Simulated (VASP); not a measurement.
# K2HfSe3 (P4/mmm) in VASP: further runs, part 2 of 2

VASP 6.6.1. The steps go on from the part before.

### 3 Relaxation of cell and atoms, PBE

This run uses another cell than the first one, of 34.56 Å³/atom.

Contents of INCAR:

```
ALGO = Normal
EDIFF = 1E-6
EDIFFG = -0.04
ENCUT = 600
GGA = PE
IBRION = 2
ISIF = 3
ISMEAR = 0
LASPH = T
LCHARG = F
LREAL = F
LWAVE = F
NELM = 80
NSW = 90
PREC = Accurate
SIGMA = 0.1
```

Contents of KPOINTS:

```
k-points
0
Gamma
  4 4 2
```

Contents of POSCAR:

```
K2HfSe3
1.0
    4.7742207400      0.0000000000      0.0000000000
    0.0000000000      4.7742207400      0.0000000000
    0.0000000000      0.0000000000      9.0982231700
K Hf Se
2 1 3
Direct
    0.5000000000      0.5000000000      0.5000000000
    0.0000000000      0.0000000000      0.0000000000
    0.5000000000      0.5000000000      0.0000000000
    0.0000000000      0.0000000000      0.7545635500
    0.0000000000      0.0000000000      0.2454364500
    0.0000000000      0.0000000000      0.5000000000
```

Potentials or basis: VASP PAW PBE potentials, release 64 (K_sv, Hf_pv, Se).

Run with:

```
$ cat potpaw_PBE.64/K_sv/POTCAR potpaw_PBE.64/Hf_pv/POTCAR potpaw_PBE.64/Se/POTCAR > POTCAR
$ mpirun -np 1 vasp_std > vasp.out
```

OUTCAR:

```text
EDIFF = 1E-6
   EDIFFG = -0.04
   ENCUT = 600
   GGA = PE
   IBRION = 2
   ISIF = 3
   ISMEAR = 0
   LASPH = T
   LREAL = F
   NELM = 80
   NSW = 90
   PREC = Accurate

 ion  position               nearest neighbor table
   1  0.500  0.500  0.500-
   2  0.000  0.000  0.000-   4 2.23   5 2.23   3 3.38   3 3.38   3 3.38   3 3.38
   3  0.500  0.500  0.000-   2 3.38   2 3.38   2 3.38   2 3.38
   4  0.000  0.000  0.755-   2 2.23   6 2.32
   5  0.000  0.000  0.245-   2 2.23   6 2.32
   6  0.000  0.000  0.500-   4 2.32   5 2.32

  LATTYP: Found a simple tetragonal cell.
 ALAT       =     4.7742207400
 C/A-ratio  =     1.9056980532

  Lattice vectors:

 A1 = (   4.7742207400,   0.0000000000,   0.0000000000)
 A2 = (   0.0000000000,   4.7742207400,   0.0000000000)
 A3 = (   0.0000000000,   0.0000000000,   9.0982231700)

Analysis of symmetry for initial positions (statically):
=====================================================================
 Subroutine PRICEL returns:
 Original cell was already a primitive cell.

 Routine SETGRP: Setting up the symmetry group for a
 simple tetragonal supercell.

 Subroutine GETGRP returns: Found 16 space group operations
 (whereof 16 operations were pure point group operations)
 out of a pool of 16 trial point group operations.

The static configuration has the point symmetry D_4h.

Analysis of symmetry for dynamics (positions and initial velocities):
[... 163 lines left out ...]
  -------------------------------------------------------------------------------------
  Total       -2.3339442     -2.3339442     35.3485187      0.0000000      0.0000000     -0.0000000
  in kB      -18.0318161    -18.0318161    273.0990730      0.0000000      0.0000000     -0.0000000
  external PRESSURE =      79.0118136 kB  Pullay stress =       0.0000000 kB
[... 27 lines left out ...]
--------------------------------------- Ionic step        2  -------------------------------------------

 number of electron      45.9999999 magnetization

 E-fermi :  -0.3508     XC(G=0):  -7.1940

 val. band max:       -0.3598463512   @ k =   0.0000   0.0000   0.5000
 cond. band min:      -0.3484294991   @ k =   0.2500   0.2500   0.5000
 fundamental gap:      0.0114168521
 Fermi energy:        -0.3508085223

 k-point     1 :       0.0000    0.0000    0.0000
  band No.  band energies     occupation
      1     -33.5971      2.00000
      2     -33.2562      2.00000
      3     -33.2562      2.00000
      4     -30.4697      2.00000
      5     -29.8156      2.00000
      6     -14.1020      2.00000
[... 588 lines left out ...]
--------------------------------------- Ionic step        8  -------------------------------------------

 number of electron      46.0000007 magnetization

 Free energy of the ion-electron system (eV)
  ---------------------------------------------------
  ext. energy  EPLUGINS =         0.00000000
  ---------------------------------------------------
  free energy    TOTEN  =       -18.72843189 eV

  energy without entropy =      -18.70450185  energy(sigma->0) =      -18.71646687

 E-fermi :   0.3923     XC(G=0):  -7.6022

 val. band max:        0.3873172963   @ k =   0.2500   0.2500   0.5000
 cond. band min:       0.4115810875   @ k =   0.2500   0.0000   0.5000
 fundamental gap:      0.0242637912
 Fermi energy:         0.3922941290

 k-point     1 :       0.0000    0.0000    0.0000
  band No.  band energies     occupation
      1     -32.7773      2.00000
      2     -32.4770      2.00000
      3     -32.4770      2.00000
      4     -29.5881      2.00000
      5     -29.3907      2.00000
      6     -13.3617      2.00000
[... 382 lines left out ...]
  FREE ENERGIE OF THE ION-ELECTRON SYSTEM (eV)
  ---------------------------------------------------
  free  energy   TOTEN  =       -18.7284318886 eV

  energy  without entropy=      -18.7045018533  energy(sigma->0) =      -18.71646687

 reached required accuracy - stopping structural energy minimisation
```

OSZICAR:

```text
N       E                     dE             d eps       ncg     rms          rms(c)
DAV:   1     0.335962131178E+03    0.33596E+03   -0.22558E+04   648   0.165E+03
DAV:   2     0.108222438506E+02   -0.32514E+03   -0.31890E+03   826   0.372E+02
DAV:   3    -0.189676997643E+02   -0.29790E+02   -0.29306E+02  1024   0.879E+01
DAV:   4    -0.203895302541E+02   -0.14218E+01   -0.14092E+01  1008   0.166E+01
[... 100 lines left out ...]
DAV:   3    -0.187287573057E+02    0.45425E-02   -0.17492E-02   811   0.262E-01    0.105E-01
DAV:   4    -0.187284549680E+02    0.30234E-03   -0.96367E-04   784   0.153E-01    0.456E-02
DAV:   5    -0.187284307165E+02    0.24251E-04   -0.12579E-04  1003   0.510E-02    0.177E-02
DAV:   6    -0.187284310986E+02   -0.38205E-06   -0.21110E-05   886   0.188E-02    0.556E-03
DAV:   7    -0.187284318886E+02   -0.79002E-06   -0.71044E-06   583   0.655E-03
   8 F= -.18728432E+02 E0= -.18716467E+02  d E =-.396708E-02
```

CONTCAR:

```text
K2HfSe3
   1.00000000000000
     4.6166676660660864   -0.0000000000000000   -0.0000000000000000
    -0.0000000000000000    4.6166676660660864   -0.0000000000000000
    -0.0000000000000000    0.0000000000000000   10.7485223094467397
  K               Hf              Se
     2     1     3
Direct
     0.5000000000000000    0.5000000000000000    0.5000000000000000
     0.0000000000000000    0.0000000000000000    0.0000000000000000
     0.5000000000000000    0.5000000000000000    0.0000000000000000
     0.0000000000000000    0.0000000000000000    0.7345231844798495
     0.0000000000000000    0.0000000000000000    0.2654768155201506
     0.0000000000000000    0.0000000000000000    0.5000000000000000

  0.00000000E+00  0.00000000E+00  0.00000000E+00
  0.00000000E+00  0.00000000E+00  0.00000000E+00
  0.00000000E+00  0.00000000E+00  0.00000000E+00
  0.00000000E+00  0.00000000E+00  0.00000000E+00
  0.00000000E+00  0.00000000E+00  0.00000000E+00
  0.00000000E+00  0.00000000E+00  0.00000000E+00
```

Run time: 5.7 min. Hardware: 1 thread of Intel Xeon 6975P-C (Granite Rapids), shared host; peak memory 0.42 GiB.

What came out:

```yaml
Free_energy: -18.7284 eV
Relaxed_volume: 38.18 Å³/atom
Relaxed_cell: a = 4.617 Å, b = 4.617 Å, c = 10.749 Å, α = 90.00°, β = 90.00°, γ = 90.00°
Space_group_after_relaxing_to_0.1_Å: P4/mmm (No. 123)
Energy_gained_by_relaxing: 501.8 meV/atom
Ionic_steps: 8
Pressure_after_relaxing: 0.0 GPa
Largest_force_after_relaxing: 0.006 eV/Å
Band_gap_on_the_k_mesh: zero (bands 23 and 24 overlap by 0.29 eV)
```

Forces in eV/Å, atoms in the order of the input:
```
K    0.000  0.000  0.000
K    0.000  0.000  0.000
Hf   0.000  0.000  0.000
Se   0.000  0.000 -0.006
Se   0.000  0.000  0.006
Se   0.000  0.000  0.000
```

Step by step:
```
step  energy change (eV)  largest force (eV/Å)  pressure (GPa)  volume (Å³)
   1              0.0000                2.7941            7.90       207.38
   2             -2.4476                0.7102           -2.32       256.42
   3             -2.8832                0.9809           -0.66       238.92
   4             -2.8852                0.9547           -0.81       239.94
   5             -2.9739                0.5303           -0.40       234.39
   6             -3.0071                0.0091            0.18       228.58
   7             -3.0106                0.0062           -0.05       229.26
   8             -3.0110                0.0062            0.01       229.09
```

Final structure:
```xyz
6
Lattice="4.6167 0.0000 0.0000 0.0000 4.6167 0.0000 0.0000 0.0000 10.7485" Properties=species:S:1:pos:R:3 pbc="T T T"
K     2.3083    2.3083    5.3743
K     0.0000    0.0000    0.0000
Hf    2.3083    2.3083    0.0000
Se    0.0000    0.0000    7.8950
Se    0.0000    0.0000    2.8535
Se    0.0000    0.0000    5.3743
```

Caveat: a cell axis changed by over 15 % at a fixed basis, so the end point is rough; spin-orbit coupling is left out, which moves the levels of the heavy elements.

The gap in the log of VASP goes by the Fermi energy; the results here count the filled bands.